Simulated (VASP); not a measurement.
# NiN2 (I4/mmm) in VASP: further runs, part 2 of 2

VASP 6.6.1.

**3. Single point, PBE**

This run uses another cell than the first one: it holds 3 atoms, not 6.

File INCAR:

```
SYSTEM = NiN2
PREC = Accurate
ENCUT = 520
EDIFF = 1E-6
ISMEAR = 0
SIGMA = 0.1
LREAL = .FALSE.
LASPH = .TRUE.
NELM = 60
ALGO = Normal
ISIF = 2
LWAVE = .FALSE.
LCHARG = .FALSE.
GGA = PE
NBANDS = 17
```

File KPOINTS:

```
Automatic mesh
0
G
  20 20 20
  0 0 0
```

File POSCAR:

```
NiN2
1.0
   -1.6828314121      1.6828314121      2.2318900046
    1.6828314121     -1.6828314121      2.2318900046
    1.6828314121      1.6828314121     -2.2318900046
Ni N
1 2
Direct
    0.0000000000      0.0000000000      0.0000000000
    0.7500000000      0.2500000000      0.5000000000
    0.2500000000      0.7500000000      0.5000000000
```

Potentials or basis: VASP PAW PBE potentials, release 64 (Ni, N).

On the command line:

```bash
> cat potpaw_PBE.64/Ni/POTCAR potpaw_PBE.64/N/POTCAR > POTCAR
> mpirun -np 1 vasp_std > vasp.out
```

OUTCAR:

```text
SYSTEM = NiN2
   PREC = Accurate
   ENCUT = 520
   EDIFF = 1E-6
   ISMEAR = 0
   LREAL = .FALSE.
   LASPH = .TRUE.
   NELM = 60
   ISIF = 2
   GGA = PE

 ion  position               nearest neighbor table
   1  0.000  0.000  0.000-   2 2.02   3 2.02   2 2.02   3 2.02   2 2.02   3 2.02   2 2.02   3 2.02

   2  0.750  0.250  0.500-   1 2.02   1 2.02   1 2.02   1 2.02
   3  0.250  0.750  0.500-   1 2.02   1 2.02   1 2.02   1 2.02

  LATTYP: Found a body centered tetragonal cell.
 ALAT       =     3.3656628242
 C/A-ratio  =     1.3262707058

  Lattice vectors:
[... 671 lines left out ...]

  FORCE on cell =-STRESS in cart. coord.  units (eV):
  Direction    XX          YY          ZZ          XY          YZ          ZX
  --------------------------------------------------------------------------------------
  -------------------------------------------------------------------------------------
  Total        0.0475716      0.0475716     -0.0205550      0.0000000      0.0000000     -0.0000000
  in kB        3.0147025      3.0147025     -1.3026060      0.0000000      0.0000000     -0.0000000
  external PRESSURE =       1.5755997 kB  Pullay stress =       0.0000000 kB

 VOLUME and BASIS-vectors are now :
 -----------------------------------------------------------------------------
  energy-cutoff  :      520.00
  volume of cell :       25.28
      direct lattice vectors                 reciprocal lattice vectors
    -1.682831412  1.682831412  2.231890005     0.000000000  0.297118295  0.224025377
     1.682831412 -1.682831412  2.231890005     0.297118295  0.000000000  0.224025377
     1.682831412  1.682831412 -2.231890005     0.297118295  0.297118295  0.000000000

 POSITION                                       TOTAL-FORCE (eV/Angst)
 -----------------------------------------------------------------------------------
      0.00000      0.00000      0.00000         0.000000     -0.000000      0.000000
      0.00000      1.68283      1.11595         0.000000      0.000000      0.000000
      1.68283      0.00000      1.11595        -0.000000     -0.000000     -0.000000
 -----------------------------------------------------------------------------------
    total drift:                                0.000000      0.000000      0.000000

  FREE ENERGIE OF THE ION-ELECTRON SYSTEM (eV)
  ---------------------------------------------------
  free  energy   TOTEN  =       -17.9448499099 eV

  energy  without entropy=      -17.9403053078  energy(sigma->0) =      -17.94257761
```

It took 2.6 min on 1 thread of Intel Xeon 6975P-C (Granite Rapids), shared host; peak memory 0.35 GiB.

What came out:

```yaml
Free_energy: -17.9448 eV
Pressure: 0.2 GPa
Band_gap_on_the_k_mesh: zero (bands 10 and 11 overlap by 1.58 eV)
```

Caveat: the run has no spin polarisation. With open d or f shells a metallic result of PBE can be an artefact of self-interaction; +U or a hybrid may open a gap.

**4. Relaxation of cell and atoms, PBE**

This run uses another cell than the first one: it holds 3 atoms, not 6.

File INCAR:

```
PREC     = Accurate       # precision mode
ENCUT    = 600            # plane-wave cutoff, eV
EDIFF    = 1E-6           # SCF threshold, eV
ISMEAR   = 0              # smearing method
SIGMA    = 0.1            # smearing width, eV
LREAL    = F              # projectors in reciprocal space
LASPH    = T              # aspherical terms in the spheres
NELM     = 100            # most SCF steps
ALGO     = Normal         # electronic algorithm
ISIF     = 3              # what is computed and relaxed
LWAVE    = F              # write WAVECAR
LCHARG   = F              # write CHGCAR
GGA      = PE             # functional
IBRION   = 2              # ionic algorithm
NSW      = 100            # ionic steps
EDIFFG   = -0.01          # ionic threshold
```

File KPOINTS:

```
regular mesh
0
Gamma
  20 20 20
```

File POSCAR:

```
NiN2
1.0
   -1.6964934751      1.6964934751      2.1967112320
    1.6964934751     -1.6964934751      2.1967112320
    1.6964934751      1.6964934751     -2.1967112320
Ni N
1 2
Direct
    0.0000000000      0.0000000000      0.0000000000
    0.7500000000      0.2500000000      0.5000000000
    0.2500000000      0.7500000000      0.5000000000
```

On the command line:

```bash
> cat potpaw_PBE.64/Ni/POTCAR potpaw_PBE.64/N/POTCAR > POTCAR
> mpirun -np 1 vasp_std > vasp.out
```

Wall time 13 min (1 thread of Intel Xeon 6975P-C (Granite Rapids), shared host); peak memory 0.41 GiB.

The run converged. Its results:

| Property | Result |
| --- | --- |
| Free energy | -17.9477 eV |
| Energy gained by relaxing | 0.2 meV/atom |
| Ionic steps | 7 |
| Pressure after relaxing | -0.1 GPa |
| Band gap on the k mesh | zero (bands 10 and 11 overlap by 1.55 eV) |

The path:
```
step  energy change (eV)  largest force (eV/Å)  pressure (GPa)  volume (Å³)
   1              0.0000                0.0000           -0.14        25.29
   2             -0.0002                0.0000            0.06        25.26
   3             -0.0003                0.0000            0.86        25.20
   4             -0.0003                0.0000            0.60        25.22
   5             -0.0004                0.0000            0.49        25.22
   6             -0.0005                0.0000            0.30        25.25
   7             -0.0006                0.0000           -0.13        25.29
```

Final structure:
```
Ni N
1.0
    -1.68782    1.68782    2.21944
     1.68782   -1.68782    2.21944
     1.68782    1.68782   -2.21944
Ni N
1 2
Direct
  0.00000 0.00000 0.00000
  0.75000 0.25000 0.50000
  0.25000 0.75000 0.50000
```

Levels at points of the mesh, in eV from the Fermi level:
```
           k point  band 8  band 9  band 10  band 11  band 12  band 13
(0.00, 0.00, 0.00)   -0.12   -0.12     0.93     1.46     1.57     1.57
(0.50, 0.00, 0.00)   -2.51   -2.51    -1.95    -0.57     1.53     1.57
(0.50, 0.50, 0.00)   -2.41   -2.11    -1.11     1.82     2.47     3.18
(0.50, 0.50, 0.50)   -2.42   -1.92    -1.09     2.67     2.67     2.75
```

Caveat: the run has no spin polarisation. With open d or f shells a metallic result of PBE can be an artefact of self-interaction; +U or a hybrid may open a gap.

**5. Overview**

| task | cell | k mesh | cutoff (eV) | gap on the mesh (eV) | pressure (GPa) |
| --- | --- | --- | --- | --- | --- |
| single point | a = 3.393, b = 3.393, c = 4.393 Å, 6 atoms, atomic positions A | 6 × 6 × 4 | 520 | none | 0.2 |
| single point | a = 3.263 Å, angles 117.9, 117.9, 93.7°, 3 atoms, atomic positions B | 20 × 20 × 20 | 520 | none | 0.2 |
| relaxation of cell and atoms | relaxed from a = 3.253 Å, angles 117.1, 117.1, 95.0°, 3 atoms, atomic positions B | 20 × 20 × 20 | 600 | none | -0.1 |

Alike in all rows: level PBE; potentials or basis VASP PAW PBE potentials, release 64 (Ni, N); no spin polarisation; smearing gaussian 0.1 eV.

Caveats: the run has no spin polarisation.

Total energies depend on the potentials used, so only differences within one code and one set of settings carry meaning.
